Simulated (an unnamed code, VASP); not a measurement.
## AlO2: VASP beside the unnamed code

```
Al O
1.0
     2.48446    0.00000    0.00000
     0.00000    2.48446    0.00000
     0.00000    0.00000    5.12606
Al O
1 2
Direct
  0.00000 0.00000 0.00000
  0.50000 0.50000 0.29500
  0.50000 0.50000 0.70500
```

Change from the starting cell: species swapped into the Ga2Cu type (P4/mmm, No. 123).

Alike in both runs: task relaxation of cell and atoms; functional PBE; k mesh 8 × 8 × 4; occupations gaussian, width 0.1 eV; collinear spin.

```csv
,VASP,unnamed code
version,VASP 6.6.1,unnamed code
potentials or method,"VASP PAW PBE potentials, release 64 (Al, O)","scalar-relativistic, plane waves, PAW"
plane-wave cutoff (eV),600,420
valence electrons in the cell,15,15
```

```tsv
	VASP	unnamed code	unnamed code less VASP
gap on the k mesh at the Fermi level, each at its own relaxed structure (eV)	none	none	-
net moment per atom (μB)	0.16	0.16	-0.002
size of the moment on the site where the two differ most (μB)	0.22	0.22	+0.009
relaxed volume (Å³/atom)	9.43	9.46	+0.033
relaxed length of the cell vector where the two differ most in proportion (Å)	4.274	4.294	+0.0202
```

Site moments also hang on the region over which each program counts them. A gap of «none» marks a metal or a gap that the smearing closes.

How long it took:

- unnamed code: 33 s of wall time on 1 thread of an Arm Neoverse V1, started by `dft run input.yaml --threads 1 --pin off --max-ram 2048MiB --backend cpu --events-out ev --progress --plain --runs-dir out`.

Each run was timed once on a shared host, so it is rough. The unnamed code's time covers its whole relaxation, of 10 steps. The unnamed code was a development build. These times show the scale of the cost.
